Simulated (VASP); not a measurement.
A run of VASP 6.6.1:

POSCAR

```
BeAu3
1.0
    4.0117100000      0.0000000000      0.0000000000
    0.0000000000      4.0117100000      0.0000000000
    0.0000000000      0.0000000000      4.0117100000
Be Au
1 3
Direct
    0.0082800000      0.0082200000      0.0159900000
    0.0058045948      0.4922200000      0.4986800000
    0.4864400000      0.0000200000      0.4732900000
    0.4817100000      0.4784800000      0.0190700000
```

The input INCAR.step1:

```
  ALGO = Normal
  EDIFF = 1E-4
  ENCUT = 520
  GGA = PE
  ISMEAR = 1
  LASPH = T
  LCHARG = F
  LREAL = F
  LWAVE = T
  NBANDS = 26
  NELM = 80
  PREC = Accurate
  SIGMA = 0.1
```

Contents of INCAR.step2:

```
  ALGO = Normal
  EDIFF = 1E-7
  ENCUT = 520
  ISIF = 2
  ISMEAR = 1
  ISTART = 1
  LASPH = T
  LCHARG = F
  LMIXTAU = T
  LREAL = F
  LWAVE = F
  METAGGA = R2SCAN
  NBANDS = 26
  NELM = 80
  PREC = Accurate
  SIGMA = 0.1
```

KPOINTS

```
k-points
0
Gamma
  4 4 4
```

Potentials or basis: VASP PAW PBE potentials, release 64 (Be, Au).

Launch:

```console
$ cat potpaw_PBE.64/Be/POTCAR potpaw_PBE.64/Au/POTCAR > POTCAR
$ cp INCAR.step1 INCAR
$ mpirun -np 1 vasp_std > vasp.out
$ cp INCAR.step2 INCAR
$ mpirun -np 1 vasp_std > vasp.out
```

Hardware: 1 thread of Intel(R) Xeon(R) 6975P-C (Granite Rapids), on a shared host.

Problem. Estimate the wall time of this run.

Solution. It took 91 s on 1 thread of Intel(R) Xeon(R) 6975P-C (Granite Rapids) (shared host), peak memory 0.19 GiB. Counts: k points 36.
